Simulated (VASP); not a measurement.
# KH2Cl3 (Amm2) in VASP: single point with PBE

Aim: the single point of KH2Cl3 with PBE.

All numbers are computed with VASP 6.6.1; they aren't measurements. Logs are shortened: lines on timing, memory, paths and dates and some standing lists are left out, and cuts for length are marked.

## Step 1: The cell of the first run

It takes space group Amm2 (No. 38, orthorhombic). The conventional cell has a = 3.327 Å, b = 3.223 Å, c = 23.374 Å, α = 90.00°, β = 90.00°, γ = 90.00°. Within 3.8 Å of K (site symmetry mm2) lie 6 Cl at 2.92 to 3.16 Å and 4 K at 3.22 to 3.33 Å and 2 H at 3.26 Å. H (site symmetry mm2) has 4 Cl at 2.32 Å and 4 H at 3.22 to 3.33 Å and 2 K at 3.26 Å within 3.4 Å. H (site symmetry mm2) has 4 Cl at 2.32 Å and 4 H at 3.22 to 3.33 Å within 3.4 Å. Within 4.0 Å of Cl (site symmetry mm2) lie 4 K at 2.92 Å and 6 Cl at 3.22 to 3.92 Å and 2 H at 3.90 Å. Within 3.4 Å of Cl (site symmetry mm2) lie 4 H at 2.32 Å and 4 Cl at 3.22 to 3.33 Å. Cl (site symmetry mm2) has 4 H at 2.32 Å and 2 K at 3.16 Å and 4 Cl at 3.22 to 3.33 Å within 3.4 Å.

The cell was generated, and may not be a known phase.

## Step 2: Single point, PBE

Input file INCAR:

```
SYSTEM = KH2Cl3
PREC = Accurate
ENCUT = 500
EDIFF = 1E-6
ISMEAR = 0
SIGMA = 0.15
LREAL = .False.
LASPH = .True.
NELM = 120
ALGO = Normal
ISIF = 2
LWAVE = .False.
LCHARG = .False.
GGA = PE
NBANDS = 25
GGA_COMPAT = .False.
```

Input file KPOINTS:

```
regular mesh
0
Gamma
  3 3 3
  0 0 0
```

Input file POSCAR:

```
KH2Cl3
1.0
    3.3273167927      0.0000000000      0.0000000000
    0.0000000000      1.6115685780     11.6867953830
    0.0000000000     -1.6115685780     11.6867953830
K H Cl
1 2 3
Direct
    0.5000000000      0.2007383179      0.2007383179
    0.0000000000      0.0807301081      0.0807301081
    0.5000000000      0.9277966799      0.9277966799
    0.0000000000      0.7768204556      0.7768204556
    0.0000000000      0.4295664480      0.4295664480
    0.5000000000      0.5843490004      0.5843490004
```

Potentials or basis: VASP PAW PBE potentials, release 64 (K_sv, H, Cl).

On the command line:

```bash
$ cat potpaw_PBE.64/K_sv/POTCAR potpaw_PBE.64/H/POTCAR potpaw_PBE.64/Cl/POTCAR > POTCAR
$ mpirun -np 1 vasp_std > vasp.out
```

OUTCAR:

```text
SYSTEM = KH2Cl3
   PREC = Accurate
   ENCUT = 500
   EDIFF = 1E-6
   ISMEAR = 0
   LREAL = .False.
   LASPH = .True.
   NELM = 120
   ISIF = 2
   GGA = PE

 ion  position               nearest neighbor table
   1  0.500  0.201  0.201-   4 2.92   4 2.92   4 2.92   4 2.92   6 3.16   6 3.16
   2  0.000  0.081  0.081-
   3  0.500  0.928  0.928-
   4  0.000  0.777  0.777-   1 2.92   1 2.92   1 2.92   1 2.92
   5  0.000  0.430  0.430-
   6  0.500  0.584  0.584-   1 3.16   1 3.16

  LATTYP: Found a base centered orthorhombic cell.
 ALAT       =     3.2231371560
 B/A-ratio  =     7.2518138803
 C/A-ratio  =     1.0323224336

  Lattice vectors:

 A1 = (   0.0000000000,   1.6115685780, -11.6867953830)
 A2 = (   0.0000000000,   1.6115685780,  11.6867953830)
 A3 = (   3.3273167927,   0.0000000000,   0.0000000000)

Analysis of symmetry for initial positions (statically):
=====================================================================
 Subroutine PRICEL returns:
 Original cell was already a primitive cell.

 Routine SETGRP: Setting up the symmetry group for a
 base centered orthorhombic supercell.

 Subroutine GETGRP returns: Found  4 space group operations
 (whereof  4 operations were pure point group operations)
 out of a pool of  8 trial point group operations.

The static configuration has the point symmetry C_2v.

Analysis of symmetry for dynamics (positions and initial velocities):
=====================================================================
 Subroutine PRICEL returns:
 Original cell was already a primitive cell.

 Routine SETGRP: Setting up the symmetry group for a
 base centered orthorhombic supercell.

 Subroutine GETGRP returns: Found  4 space group operations
 (whereof  4 operations were pure point group operations)
 out of a pool of  8 trial point group operations.

The dynamic configuration has the point symmetry C_2v.

 Subroutine INISYM returns: Found  4 space group operations
 (whereof  4 operations are pure point group operations),
 and found     1 'primitive' translations

----------------------------------------------------------------------------------------

                                     Primitive cell

  volume of cell :     125.3338

  direct lattice vectors                    reciprocal lattice vectors
     3.327316793  0.000000000  0.000000000     0.300542468  0.000000000  0.000000000
     0.000000000  1.611568578 11.686795383     0.000000000  0.310256732  0.042783328
     0.000000000 -1.611568578 11.686795383     0.000000000 -0.310256732  0.042783328

  length of vectors
     3.327316793 11.797386982 11.797386982     0.300542468  0.313192677  0.313192677

  position of ions in fractional coordinates (direct lattice)
     0.500000000  0.200738318  0.200738318
     0.000000000  0.080730108  0.080730108
     0.500000000  0.927796680  0.927796680
     0.000000000  0.776820456  0.776820456
     0.000000000  0.429566448  0.429566448
     0.500000000  0.584349000  0.584349000

  ion indices of the primitive-cell ions
   primitive index   ion index
                 1           1
                 2           2
                 3           3
                 4           4
                 5           5
                 6           6

----------------------------------------------------------------------------------------

 KPOINTS: regular mesh

Automatic generation of k-mesh.
 Grid dimensions read from file:
 generate k-points for:    3    3    3

 Generating k-lattice:

  Cartesian coordinates                     Fractional coordinates (reciprocal lattice)
     0.100180823  0.000000000  0.000000000     0.333333333  0.000000000  0.000000000
     0.000000000  0.103418911  0.014261109     0.000000000  0.333333333  0.000000000
     0.000000000 -0.103418911  0.014261109     0.000000000  0.000000000  0.333333333

  Length of vectors
     0.100180823  0.104397559  0.104397559

  Shift w.r.t. Gamma in fractional coordinates (k-lattice)
     0.000000000  0.000000000  0.000000000

 Subroutine IBZKPT returns following result:
 ===========================================

 Found      8 irreducible k-points:

 Following reciprocal coordinates:
            Coordinates               Weight
  0.000000  0.000000  0.000000      1.000000
  0.333333  0.000000  0.000000      2.000000
  0.000000  0.333333  0.000000      4.000000
  0.333333  0.333333  0.000000      8.000000
  0.000000  0.333333  0.333333      2.000000
  0.333333  0.333333  0.333333      4.000000
  0.000000 -0.333333  0.333333      2.000000
  0.333333 -0.333333  0.333333      4.000000
   k-points           NKPTS =      8   k-points in BZ     NKDIM =      8   number of bands    NBANDS=     25
   number of dos      NEDOS =    301   number of ions     NIONS =      6
   total plane-waves  NPLWV = 194400
   dimension x,y,z NGX =    24 NGY =   90 NGZ =   90
   dimension x,y,z NGXF=    48 NGYF=  180 NGZF=  180
   ions per type =               1   2   3
   NGX,Y,Z   is equivalent  to a cutoff of  11.99, 12.68, 12.68 a.u.
   NGXF,Y,Z  is equivalent  to a cutoff of  23.98, 25.37, 25.37 a.u.
 SYSTEM =  KH2Cl3
   PREC   = accura    normal or accurate (medium, high low for compatibility)
   ISTART =      0    job   : 0-new  1-cont  2-samecut
   ICHARG =      2    charge: 1-file 2-atom 10-const
   ISPIN  =      1    spin polarized calculation?
   LNONCOLLINEAR =      F non collinear calculations
   LSORBIT =      F    spin-orbit coupling
   LASPH  =      T    aspherical Exc in radial PAW
   ENCUT  =  500.0 eV  36.75 Ry    6.06 a.u.   6.07 21.51 21.51*2*pi/ulx,y,z
   NELM   =    120;   NELMIN=  2; NELMDL= -5     # of ELM steps
   EDIFF  = 0.1E-05   stopping-criterion for ELM
   LREAL  =      F    real-space projection
   EDIFFG = 0.1E-04   stopping-criterion for IOM
   NSW    =      0    number of steps for IOM
   IBRION =     -1    ionic relax: 0-MD 1-quasi-New 2-CG
   NFREE  =      0    steps in history (QN), initial steepest desc. (CG)
   ISIF   =      2    stress and relaxation
   ISYM   =      2    0-nonsym 1-usesym 2-fastsym
   POTIM  = 0.5000    time-step for ionic-motion
   TEBEG  =    0.0;   TEEND  =   0.0 temperature during run
   PSTRESS=    0.0 pullay stress
   NELECT =      32.0000    total number of electrons
   NUPDOWN=      -1.0000    fix difference up-down
   EMIN   =  10.00;   EMAX   =-10.00  energy-range for DOS
   EFERMI =   0.00;   METHOD = LEGACY
   ISMEAR =     0;   SIGMA  =   0.15  broadening in eV -4-tet -1-fermi 0-gaus
   EFERMI_NEDOS =   21; number of points for ismear=-14 and -15
   IALGO  =     38    algorithm
   IMIX   =      4    mixing-type and parameters
     AMIX     =   0.40;   BMIX     =  1.00
     AMIX_MAG =   1.60;   BMIX_MAG =  1.00
  volume/ion in A,a.u.               =      20.89       140.97
  Fermi-wavevector in a.u.,A,eV,Ry     =   1.038569  1.962611 14.675592  1.078626
  Thomas-Fermi vector in A             =   2.173059
   LORBIT       =      0    0 simple, 1 ext, 2 COOP (PROOUT), +10 PAW based schemes
   GGA     = PE    functional components
   LHFCALC =     F    Hartree Fock is set to
   AEXX    =    0.0000 exact exchange contribution
   IVDW    =     0    specifies the selected vdW correction
   LEPSILON=     F    determine dielectric tensor
   LRPA    =     F    only Hartree local field effects (RPA)
 non-spin polarized calculation
 Gauss-broadening in eV      SIGMA  =   0.15
  energy-cutoff  :      500.00
  volume of cell :      125.33
 maximum number of plane-waves:      3200
   NGX = 13   NGY = 43   NGZ = 43

 number of electron      32.0000001 magnetization

 Free energy of the ion-electron system (eV)
  ---------------------------------------------------
  ext. energy  EPLUGINS =         0.00000000
  ---------------------------------------------------
  free energy    TOTEN  =       -12.54751668 eV

  energy without entropy =      -12.48710493  energy(sigma->0) =      -12.51731081

 E-fermi :  -0.1761     XC(G=0):  -7.9788

 val. band max:       -0.2896577090   @ k =   0.3333   0.0000   0.0000
 cond. band min:      -0.1749559011   @ k =   0.3333   0.0000   0.0000
 fundamental gap:      0.1147018079
 Fermi energy:        -0.1761351541

 k-point     1 :       0.0000    0.0000    0.0000
  band No.  band energies     occupation
      1     -29.5352      2.00000
      2     -15.5022      2.00000
      3     -14.2596      2.00000
      4     -14.1227      2.00000
      5     -12.7386      2.00000
      6     -12.6134      2.00000
[... 17 lines left out ...]
     24       9.1400      0.00000
     25       9.6846      0.00000

 k-point     2 :       0.3333    0.0000    0.0000
  band No.  band energies     occupation
      1     -29.4640      2.00000
      2     -15.1021      2.00000
      3     -14.1827      2.00000
      4     -13.7345      2.00000
      5     -13.0410      2.00000
      6     -12.5528      2.00000
[... 17 lines left out ...]
     24       9.1650      0.00000
     25       9.2188      0.00000

 k-point     3 :       0.0000    0.3333    0.0000
  band No.  band energies     occupation
      1     -29.4401      2.00000
      2     -15.0169      2.00000
      3     -14.1214      2.00000
      4     -13.6610      2.00000
      5     -13.0409      2.00000
      6     -12.6551      2.00000
[... 17 lines left out ...]
     24       8.8471      0.00000
     25       9.2959      0.00000

 k-point     4 :       0.3333    0.3333    0.0000
  band No.  band energies     occupation
      1     -29.3739      2.00000
      2     -14.6952      2.00000
      3     -13.7521      2.00000
      4     -13.3398      2.00000
      5     -13.2382      2.00000
      6     -12.8906      2.00000
[... 17 lines left out ...]
     24       8.9054      0.00000
     25       9.2325      0.00000

 k-point     5 :       0.0000    0.3333    0.3333
  band No.  band energies     occupation
      1     -29.5352      2.00000
      2     -15.5024      2.00000
      3     -14.2547      2.00000
      4     -14.1278      2.00000
      5     -12.7386      2.00000
      6     -12.6134      2.00000
[... 17 lines left out ...]
     24       9.1058      0.00000
     25       9.6870      0.00000

 k-point     6 :       0.3333    0.3333    0.3333
  band No.  band energies     occupation
      1     -29.4640      2.00000
      2     -15.1022      2.00000
      3     -14.1824      2.00000
      4     -13.7347      2.00000
      5     -13.0412      2.00000
      6     -12.5528      2.00000
[... 17 lines left out ...]
     24       8.9494      0.00000
     25       9.2186      0.00000

 k-point     7 :       0.0000   -0.3333    0.3333
  band No.  band energies     occupation
      1     -29.4401      2.00000
      2     -15.0169      2.00000
      3     -14.1217      2.00000
      4     -13.6605      2.00000
      5     -13.0412      2.00000
      6     -12.6551      2.00000
[... 17 lines left out ...]
     24       8.8466      0.00000
     25       9.2307      0.00000

 k-point     8 :       0.3333   -0.3333    0.3333
  band No.  band energies     occupation
      1     -29.3739      2.00000
      2     -14.6952      2.00000
      3     -13.7522      2.00000
      4     -13.3394      2.00000
      5     -13.2383      2.00000
      6     -12.8909      2.00000
[... 17 lines left out ...]
     24       8.8207      0.00000
     25       9.2826      0.00000

------------------------ aborting loop because EDIFF is reached ----------------------------------------

  FORCE on cell =-STRESS in cart. coord.  units (eV):
  Direction    XX          YY          ZZ          XY          YZ          ZX
  --------------------------------------------------------------------------------------
  -------------------------------------------------------------------------------------
  Total        0.0018053     -0.0644297      0.4650770      0.0000000      0.0000000      0.0000000
  in kB        0.0230774     -0.8236226      5.9452084      0.0000000      0.0000000      0.0000000
  external PRESSURE =       1.7148877 kB  Pullay stress =       0.0000000 kB

 VOLUME and BASIS-vectors are now :
 -----------------------------------------------------------------------------
  energy-cutoff  :      500.00
  volume of cell :      125.33
      direct lattice vectors                 reciprocal lattice vectors
     3.327316793  0.000000000  0.000000000     0.300542468  0.000000000  0.000000000
     0.000000000  1.611568578 11.686795383     0.000000000  0.310256732  0.042783328
     0.000000000 -1.611568578 11.686795383     0.000000000 -0.310256732  0.042783328

 POSITION                                       TOTAL-FORCE (eV/Angst)
 -----------------------------------------------------------------------------------
      1.66366      0.00000      4.69198         0.000000      0.000000     -0.010704
      0.00000      0.00000      1.88695         0.000000      0.000000     -0.004455
      1.66366      0.00000     21.68594         0.000000      0.000000      0.007900
      0.00000      0.00000     18.15708         0.000000      0.000000      0.005591
      0.00000      0.00000     10.04051         0.000000      0.000000      0.000789
      1.66366      0.00000     13.65833         0.000000      0.000000      0.000878
 -----------------------------------------------------------------------------------
    total drift:                                0.000000      0.000000      0.000599

  FREE ENERGIE OF THE ION-ELECTRON SYSTEM (eV)
  ---------------------------------------------------
  free  energy   TOTEN  =       -12.5475166772 eV

  energy  without entropy=      -12.4871049328  energy(sigma->0) =      -12.51731081
```

It took 2.8 min on 1 thread of Intel Xeon 8481C, shared host; peak memory 0.46 GiB.

What came out:

```yaml
Free_energy: -12.5475 eV
Pressure: 0.2 GPa
Largest_force: 0.011 eV/Å
Band_gap_on_the_k_mesh: zero (bands 16 and 17 overlap by 0.14 eV)
```

Forces on the atoms (eV/Å):
```
K    0.000  0.000 -0.011
H    0.000  0.000 -0.004
H    0.000  0.000  0.008
Cl   0.000  0.000  0.006
Cl   0.000  0.000  0.001
Cl   0.000  0.000  0.001
```

Levels at points of the mesh, in eV from the Fermi level:
| k point | band 12 | band 13 | band 14 | band 15 | band 16 | band 17 | band 18 | band 19 | band 20 | band 21 |
| --- | --- | --- | --- | --- | --- | --- | --- | --- | --- | --- |
| (0.00, 0.00, 0.00) | -1.38 | -1.11 | -0.63 | -0.36 | -0.32 | -0.14 | 0.00 | 4.32 | 5.69 | 7.32 |

Caveat: the k points lie up to 0.66 Å⁻¹ apart; semilocal functionals underestimate gaps, and a narrow one can read as zero.

The gap in the log of VASP goes by the Fermi energy; the results here count the filled bands.